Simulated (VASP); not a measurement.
# Ni (Fmmm) in VASP: notebook

Runs on Ni. Level: PBEsol. Tasks: single point.

Program: VASP 6.6.1. These are calculated values, not measurements. Logs are shortened: lines on timing, memory, paths and dates and some standing lists are left out, and cuts for length are marked.

**1. The cell of the first run**

Symmetry: Fmmm, No. 69, orthorhombic system. Conventional cell: a = 2.432 Å, b = 4.104 Å, c = 8.639 Å, α = 90.00°, β = 90.00°, γ = 90.00°. Ni (site symmetry mm2) has 11 Ni at 2.28 to 2.90 Å within 3.0 Å.

**2. Single point, PBEsol, collinear spin, ferromagnetic start**

The input, INCAR:

```
SYSTEM = Ni
PREC = Accurate
ENCUT = 520
EDIFF = 1E-6
ISMEAR = 0
SIGMA = 0.1
LREAL = .FALSE.
LASPH = .TRUE.
NELM = 150
ALGO = Normal
ISIF = 2
LWAVE = .FALSE.
LCHARG = .TRUE.
ISPIN = 2
MAGMOM = 0.75 0.75 0.75 0.75
LORBIT = 11
LMAXMIX = 4
GGA = PS
LELF = .TRUE.
LVHAR = .TRUE.
NBANDS = 32
```

The input, KPOINTS:

```
Automatic mesh
0
G
  6 6 6
  0 0 0
```

The input, POSCAR:

```
Ni
1.0
    1.2159217432     -4.3197234927      0.0000000000
    1.2159217432      4.3197234927      0.0000000000
    0.0000000000      0.0000000000      4.1041374051
Ni
4
Direct
    0.1317952137      0.8682047863      1.0000115818
    0.6317952137      0.3682047863      0.4999884182
    0.8682047863      0.1317952137     -0.0000115818
    0.3682047863      0.6317952137      0.5000115818
```

Potentials or basis: VASP PAW PBE potentials, release 64 (Ni).

Command:

```sh
$ cat potpaw_PBE.64/Ni/POTCAR > POTCAR
$ mpirun -np 1 vasp_std > vasp.out
```

OUTCAR:

```text
SYSTEM = Ni
   PREC = Accurate
   ENCUT = 520
   EDIFF = 1E-6
   ISMEAR = 0
   LREAL = .FALSE.
   LASPH = .TRUE.
   NELM = 150
   ISIF = 2
   ISPIN = 2
   LORBIT = 11
   GGA = PS

 ion  position               nearest neighbor table
   1  0.132  0.868  0.000-   3 2.28   3 2.38   3 2.38   2 2.39   2 2.39   2 2.39   2 2.39   4 2.90
                             4 2.90
   2  0.632  0.368  0.500-   4 2.28   4 2.38   4 2.38   1 2.39   1 2.39   1 2.39   1 2.39   3 2.90
                             3 2.90
   3  0.868  0.132  1.000-   1 2.28   1 2.38   1 2.38   4 2.39   4 2.39   4 2.39   4 2.39   2 2.90
                             2 2.90
   4  0.368  0.632  0.500-   2 2.28   2 2.38   2 2.38   3 2.39   3 2.39   3 2.39   3 2.39   1 2.90
                             1 2.90

  LATTYP: Found a base centered orthorhombic cell.
 ALAT       =     2.4318434864
 B/A-ratio  =     3.5526328210
 C/A-ratio  =     1.6876651101

  Lattice vectors:

 A1 = (   1.2159217432,  -4.3197234927,   0.0000000000)
 A2 = (   1.2159217432,   4.3197234927,   0.0000000000)
 A3 = (   0.0000000000,   0.0000000000,   4.1041374051)

Analysis of symmetry for initial positions (statically):
=====================================================================
 Subroutine PRICEL returns:
 Original cell was already a primitive cell.

 Routine SETGRP: Setting up the symmetry group for a
 base centered orthorhombic supercell.

 Subroutine GETGRP returns: Found  8 space group operations
 (whereof  4 operations were pure point group operations)
 out of a pool of  8 trial point group operations.

The static configuration has the point symmetry C_2h.
 The point group associated with its full space group is D_2h.

Analysis of symmetry for dynamics (positions and initial velocities):
=====================================================================
 Subroutine PRICEL returns:
 Original cell was already a primitive cell.

 Routine SETGRP: Setting up the symmetry group for a
 base centered orthorhombic supercell.

 Subroutine GETGRP returns: Found  8 space group operations
 (whereof  4 operations were pure point group operations)
 out of a pool of  8 trial point group operations.

The dynamic configuration has the point symmetry C_2h.
 The point group associated with its full space group is D_2h.

Analysis of structural, dynamic, and magnetic symmetry:
=====================================================================
 Subroutine PRICEL returns:
 Original cell was already a primitive cell.

 Routine SETGRP: Setting up the symmetry group for a
 base centered orthorhombic supercell.

 Subroutine GETGRP returns: Found  8 space group operations
 (whereof  4 operations were pure point group operations)
 out of a pool of  8 trial point group operations.

The overall configuration has the point symmetry C_2h.
 The point group associated with its full space group is D_2h.

 Subroutine INISYM returns: Found  8 space group operations
 (whereof  4 operations are pure point group operations),
 and found     1 'primitive' translations

----------------------------------------------------------------------------------------

                                     Primitive cell

  volume of cell :      43.1135

  direct lattice vectors                    reciprocal lattice vectors
     1.215921743 -4.319723493  0.000000000     0.411210674 -0.115748149  0.000000000
     1.215921743  4.319723493  0.000000000     0.411210674  0.115748149  0.000000000
     0.000000000  0.000000000  4.104137405     0.000000000  0.000000000  0.243656560

  length of vectors
     4.487591418  4.487591418  4.104137405     0.427190652  0.427190652  0.243656560

  position of ions in fractional coordinates (direct lattice)
     0.131795214  0.868204786  0.000011582
     0.631795214  0.368204786  0.499988418
     0.868204786  0.131795214  0.999988418
     0.368204786  0.631795214  0.500011582

  ion indices of the primitive-cell ions
   primitive index   ion index
                 1           1
                 2           2
                 3           3
                 4           4

----------------------------------------------------------------------------------------

 KPOINTS: Automatic mesh

[... 24 lines left out ...]
  0.000000  0.000000  0.000000      1.000000
  0.166667 -0.000000  0.000000      4.000000
  0.333333  0.000000  0.000000      4.000000
  0.500000  0.000000  0.000000      2.000000
  0.166667  0.166667  0.000000      2.000000
  0.333333  0.166667  0.000000      4.000000
[... 16 lines left out ...]
  0.333333  0.333333  0.166667      4.000000
  0.500000  0.333333  0.166667      8.000000
 [... further k-points ...]
   k-points           NKPTS =     52   k-points in BZ     NKDIM =     52   number of bands    NBANDS=     32
   number of dos      NEDOS =    301   number of ions     NIONS =      4
   total plane-waves  NPLWV =  41472
   dimension x,y,z NGX =    36 NGY =   36 NGZ =   32
   dimension x,y,z NGXF=    72 NGYF=   72 NGZF=   64
   ions per type =               4
   NGX,Y,Z   is equivalent  to a cutoff of  13.34, 13.34, 12.96 a.u.
   NGXF,Y,Z  is equivalent  to a cutoff of  26.67, 26.67, 25.92 a.u.
 SYSTEM =  Ni
   PREC   = accura    normal or accurate (medium, high low for compatibility)
   ISTART =      0    job   : 0-new  1-cont  2-samecut
   ICHARG =      2    charge: 1-file 2-atom 10-const
   ISPIN  =      2    spin polarized calculation?
   LNONCOLLINEAR =      F non collinear calculations
   LSORBIT =      F    spin-orbit coupling
   LASPH  =      T    aspherical Exc in radial PAW
   ENCUT  =  520.0 eV  38.22 Ry    6.18 a.u.   8.34  8.34  7.63*2*pi/ulx,y,z
   NELM   =    150;   NELMIN=  2; NELMDL= -5     # of ELM steps
   EDIFF  = 0.1E-05   stopping-criterion for ELM
   LREAL  =      F    real-space projection
   EDIFFG = 0.1E-04   stopping-criterion for IOM
   NSW    =      0    number of steps for IOM
   IBRION =     -1    ionic relax: 0-MD 1-quasi-New 2-CG
   NFREE  =      0    steps in history (QN), initial steepest desc. (CG)
   ISIF   =      2    stress and relaxation
   ISYM   =      2    0-nonsym 1-usesym 2-fastsym
   POTIM  = 0.5000    time-step for ionic-motion
   TEBEG  =    0.0;   TEEND  =   0.0 temperature during run
   PSTRESS=    0.0 pullay stress
   NELECT =      40.0000    total number of electrons
   NUPDOWN=      -1.0000    fix difference up-down
   EMIN   =  10.00;   EMAX   =-10.00  energy-range for DOS
   EFERMI =   0.00;   METHOD = LEGACY
   ISMEAR =     0;   SIGMA  =   0.10  broadening in eV -4-tet -1-fermi 0-gaus
   EFERMI_NEDOS =   21; number of points for ismear=-14 and -15
   IALGO  =     38    algorithm
   IMIX   =      4    mixing-type and parameters
     AMIX     =   0.40;   BMIX     =  1.00
     AMIX_MAG =   1.60;   BMIX_MAG =  1.00
  volume/ion in A,a.u.               =      10.78        72.74
  Fermi-wavevector in a.u.,A,eV,Ry     =   1.596701  3.017328 34.687441  2.549455
  Thomas-Fermi vector in A             =   2.694423
   LORBIT       =     11    0 simple, 1 ext, 2 COOP (PROOUT), +10 PAW based schemes
   GGA     = PS    functional components
   LHFCALC =     F    Hartree Fock is set to
   AEXX    =    0.0000 exact exchange contribution
   IVDW    =     0    specifies the selected vdW correction
   LEPSILON=     F    determine dielectric tensor
   LRPA    =     F    only Hartree local field effects (RPA)
 spin polarized calculation
 Gauss-broadening in eV      SIGMA  =   0.10
  energy-cutoff  :      520.00
  volume of cell :       43.11
 maximum number of plane-waves:      1184
 NGX is ok and might be reduce to    36

 number of electron      40.0000045 magnetization       2.2375523

 Free energy of the ion-electron system (eV)
  ---------------------------------------------------
  ext. energy  EPLUGINS =         0.00000000
  ---------------------------------------------------
  free energy    TOTEN  =       -23.56636952 eV

  energy without entropy =      -23.53513676  energy(sigma->0) =      -23.55075314

 E-fermi :   9.2278     XC(G=0): -13.4525

 val. band max:        9.2277507306   @ k =   0.3333   0.3333   0.3333
 cond. band min:       9.2307941712   @ k =  -0.1667   0.1667   0.1667
 fundamental gap:      0.0030434406
 Fermi energy:         9.2277714941

 spin component 1

 k-point     1 :       0.0000    0.0000    0.0000
  band No.  band energies     occupation
      1       0.2137      1.00000
      2       4.4050      1.00000
      3       4.4909      1.00000
      4       4.7272      1.00000
      5       5.1535      1.00000
      6       5.8117      1.00000
[... 829 lines left out ...]
     31      26.7551      0.00000
     32      27.3124      0.00000

 [... further k-points ...]

 spin component 2

 k-point     1 :       0.0000    0.0000    0.0000
  band No.  band energies     occupation
      1       0.2103      1.00000
      2       4.7769      1.00000
      3       4.8402      1.00000
      4       5.0416      1.00000
      5       5.6479      1.00000
      6       6.4230      1.00000
[... 829 lines left out ...]
     31      26.8409      0.00000
     32      27.3810      0.00000

 [... further k-points ...]

------------------------ aborting loop because EDIFF is reached ----------------------------------------

  FORCE on cell =-STRESS in cart. coord.  units (eV):
  Direction    XX          YY          ZZ          XY          YZ          ZX
  --------------------------------------------------------------------------------------
  -------------------------------------------------------------------------------------
  Total        0.4551589      0.6732880      0.4739147      0.0000000      0.0000000      0.0000000
  in kB       16.9145381     25.0206174     17.6115402      0.0000000      0.0000000      0.0000000
  external PRESSURE =      19.8488985 kB  Pullay stress =       0.0000000 kB

 VOLUME and BASIS-vectors are now :
 -----------------------------------------------------------------------------
  energy-cutoff  :      520.00
  volume of cell :       43.11
      direct lattice vectors                 reciprocal lattice vectors
     1.215921743 -4.319723493  0.000000000     0.411210674 -0.115748149  0.000000000
     1.215921743  4.319723493  0.000000000     0.411210674  0.115748149  0.000000000
     0.000000000  0.000000000  4.104137405     0.000000000  0.000000000  0.243656560

 POSITION                                       TOTAL-FORCE (eV/Angst)
 -----------------------------------------------------------------------------------
      1.21592      3.18109      0.00005         0.000000      0.000212     -0.000797
      1.21592     -1.13864      2.05202         0.000000      0.000212      0.000797
      1.21592     -3.18109      4.10409         0.000000     -0.000212      0.000797
      1.21592      1.13864      2.05212         0.000000     -0.000212     -0.000797
 -----------------------------------------------------------------------------------
    total drift:                                0.000000      0.000000     -0.000000

  FREE ENERGIE OF THE ION-ELECTRON SYSTEM (eV)
  ---------------------------------------------------
  free  energy   TOTEN  =       -23.5663695219 eV

  energy  without entropy=      -23.5351367608  energy(sigma->0) =      -23.55075314

 total charge

# of ion       s       p       d       tot
------------------------------------------
    1        0.526   0.514   8.357   9.398
    2        0.526   0.514   8.357   9.398
    3        0.526   0.514   8.357   9.398
    4        0.526   0.514   8.357   9.398
--------------------------------------------------
tot          2.105   2.057  33.430  37.592

 magnetization (x)

# of ion       s       p       d       tot
------------------------------------------
    1       -0.008  -0.018   0.590   0.564
    2       -0.008  -0.018   0.590   0.564
    3       -0.008  -0.018   0.590   0.564
    4       -0.008  -0.018   0.590   0.564
--------------------------------------------------
tot         -0.031  -0.073   2.358   2.255
```

Wall time 4.6 min (1 thread of Oxide Virtual Turin-like, shared host); peak memory 0.24 GiB.

What came out:

- Free energy: -23.5664 eV
- Pressure: 2.0 GPa
- Net moment: 2.24 μB per cell
- Site moments: Ni +0.56 μB
- Valence electrons inside the program's atomic spheres: Ni 9.40

Stress tensor (GPa, compression positive):
```
1.69 0.00 0.00
0.00 2.50 0.00
0.00 0.00 1.76
```

Caveat: the k points lie up to 0.45 Å⁻¹ apart; the PAW data sets were made with another functional, which shifts forces and pressure a little.

**3. Single point, PBEsol**

This run uses another cell than the first one: it holds 2 atoms, not 4.

The input, INCAR:

```
SYSTEM = Ni
  PREC = Accurate
  ENCUT = 520
  EDIFF = 1E-6
  ISMEAR = 0
  SIGMA = 0.1
  LREAL = .False.
  LASPH = .True.
  NELM = 100
  ALGO = Fast
  ISIF = 2
  LWAVE = .False.
  LCHARG = .False.
  GGA = PS
  NBANDS = 17
```

The input, KPOINTS:

```
regular mesh
0
Gamma
  26 26 26
  0 0 0
```

The input, POSCAR:

```
Ni
1.0
    0.0000000000      2.0538288862      4.3175720132
    1.2177505744      0.0000000000      4.3175720132
    1.2177505744      2.0538288862      0.0000000000
Ni
2
Direct
    0.8681076442      0.8681076442      0.1318923558
    0.1318923558      0.1318923558      0.8681076442
```

Potentials or basis: VASP PAW PBE potentials, release 64 (Ni).

Command:

```sh
$ cat potpaw_PBE.64/Ni/POTCAR > POTCAR
$ mpirun -np 1 vasp_std > vasp.out
```

Run time: 35 min. Hardware: 1 thread of Oxide Virtual Turin-like, shared host; peak memory 0.77 GiB.

Results (log left out):

```yaml
Free_energy: -11.7458 eV
Pressure: 0.0 GPa
Band_gap_on_the_k_mesh: zero (band 10 reaches 9.59 eV, above the bottom of band 11 at 8.67 eV)
```

Stress tensor (GPa, compression positive):
```
 0.12  0.00  0.00
 0.00 -0.12  0.00
 0.00  0.00 -0.11
```

Levels at points of the mesh, in eV from the Fermi level:
```
           k point  band 8  band 9  band 10  band 11  band 12  band 13
(0.00, 0.00, 0.00)   -1.04   -0.93    -0.86    -0.48    -0.07     4.84
(0.50, 0.00, 0.00)   -0.48    0.11     0.15     1.51     3.47     5.74
(0.50, 0.50, 0.00)   -1.53   -1.44    -0.61    -0.33     0.10    11.45
(0.50, 0.00, 0.50)   -0.43    0.15     0.21     0.42     5.81     7.22
(0.00, 0.50, 0.50)   -0.12    0.11     0.25     3.09     3.86     6.12
```

Caveat: the PAW data sets were made with another functional, which shifts forces and pressure a little; the run has no spin polarisation.
